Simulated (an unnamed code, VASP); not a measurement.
**Bi in VASP and in the unnamed code**

The input INCAR:

```
SYSTEM = Bi
PREC = Accurate
ENCUT = 400
EDIFF = 1E-6
ISMEAR = 0
SIGMA = 0.01
LREAL = .False.
LASPH = .True.
NELM = 120
ALGO = Normal
ISIF = 2
LWAVE = .False.
LCHARG = .False.
LDIPOL = .True.
IDIPOL = 3
DIPOL = 0.5 0.5 0.344
GGA = PS
NBANDS = 22
GGA_COMPAT = .False.
NELMDL = -8
```

File KPOINTS:

```
Automatic mesh
0
Gamma
  6 6 1
  0 0 0
```

Contents of POSCAR:

```
Bi
1.0
    4.3148968867      0.0000000000      0.0000000000
   -2.1574484433      3.7368103186      0.0000000000
    0.0000000000      0.0000000000     27.0530695984
Bi
2
Direct
    0.3333333333      0.6666666667      0.3127438498
    0.6666666667      0.3333333333      0.3757744986
```

Input for the unnamed code:

```yaml
crystal:
  lattice:
    - [4.3148968867, 0.0, 0.0]
    - [-2.1574484433, 3.7368103186, 0.0]
    - [0.0, 0.0, 27.0530695984]
  atoms:
    - { symbol: Bi, position: [0.3333333333, 0.6666666667, 0.3127438498] }
    - { symbol: Bi, position: [0.6666666667, 0.3333333333, 0.3757744986] }
  periodic: [true, true, false]
kpoints:
  mp_grid: { grid: [6, 6, 1] }
hamiltonian:
  xc: pbesol
scf:
  occupations: { method: fixed }
output:
  optics:
    e_range: [0.5, 30]
    de: 0.1
    sigma: 0.03
    scissors: 1.5
    scheme: gaussian
    bands: { spectra_wanted_up_to: 30 }
```

Alike in both runs: task single point; functional PBEsol; k mesh 6 × 6 × 1; no spin polarisation.

|  | VASP | unnamed code |
| --- | --- | --- |
| version | VASP 6.6.1 | unnamed code |
| potentials or method | VASP PAW PBE potentials, release 64 (Bi_d) | plane waves, PAW |
| plane-wave cutoff (eV) | 400 | 420 |
| occupations | gaussian, width 0.01 eV | fixed |
| valence electrons in the cell | 30 | 30 |

The unnamed code gave:

- gap on the k mesh at the Fermi level (eV): 0.57

Problem. Estimate VASP's values.

Solution. gap on the k mesh at the Fermi level (eV): 0.56.

VASP's potentials were made for PBE, not for PBEsol.

Spin-orbit coupling is off throughout.

How long it took:

|  | VASP | unnamed code |
| --- | --- | --- |
| wall time | not given | 126 s |
| run on | 1 core | 2 threads |
| processor | Intel Xeon 8259CL | AMD EPYC 7R13 (Zen 3) |
| launch command | `mpirun -np 1 vasp_std > vasp.out` | `dft run input.yaml --threads 2 --pin off --max-ram 29491MiB --backend cpu --events-out ev --progress --plain --runs-dir out` |

Each run was timed once on a shared host, so it is rough. A run may also have computed things that aren't shown. The unnamed code was a development build.
